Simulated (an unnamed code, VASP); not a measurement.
## AgRh4: VASP beside the unnamed code

```
Ag Rh
1.0
    -2.86641    2.86641    2.86641
     2.86641   -2.86641    2.86641
     2.86641    2.86641   -2.86641
Ag Rh
1 4
Direct
  0.00000 0.00000 0.00000
  0.00000 0.00000 0.50000
  0.00000 0.50000 0.00000
  0.50000 0.00000 0.00000
  0.50000 0.50000 0.50000
```

Change from the starting cell: species swapped into the MnGa4 type (Im-3m, No. 229).

Alike in both runs: functional PBE; k mesh 10 × 10 × 10; occupations gaussian, width 0.1 eV; no spin polarisation.

The unnamed code relaxed the structure, and its values are those at the end. VASP's run is a single point on that final structure, the one shown.

|  | VASP | unnamed code |
| --- | --- | --- |
| version | VASP 6.6.1 | unnamed code |
| potentials or method | VASP PAW PBE potentials, release 64 (Ag, Rh_pv) | scalar-relativistic, plane waves, PAW |
| plane-wave cutoff (eV) | 520 | 420 |
| valence electrons in the cell | 71 | 87 |

```csv
,VASP,unnamed code,unnamed code less VASP
gap on the k mesh at the Fermi level (eV),none,none,-
pressure (GPa),-0.1,0.0,+0.11
```

A gap of «none» marks a metal or a gap that the smearing closes. The functional is the same, so the differences come from potentials, cutoffs and numerics. VASP's potentials hold 71 valence electrons a cell and the unnamed code's 87, so a difference there can come from the potentials and not from the codes.

Cost of the runs:

- unnamed code: 33 s of wall time on 1 thread of an AMD EPYC 7R13 (Zen 3), started by `dft run input.yaml --threads 1 --pin off --max-ram 2560MiB --backend cpu --events-out ev --progress --plain --runs-dir out`.

Each time is that of a single run on a shared host, so it is rough. The unnamed code's time covers its whole relaxation, of 3 steps. The unnamed code was a development build.
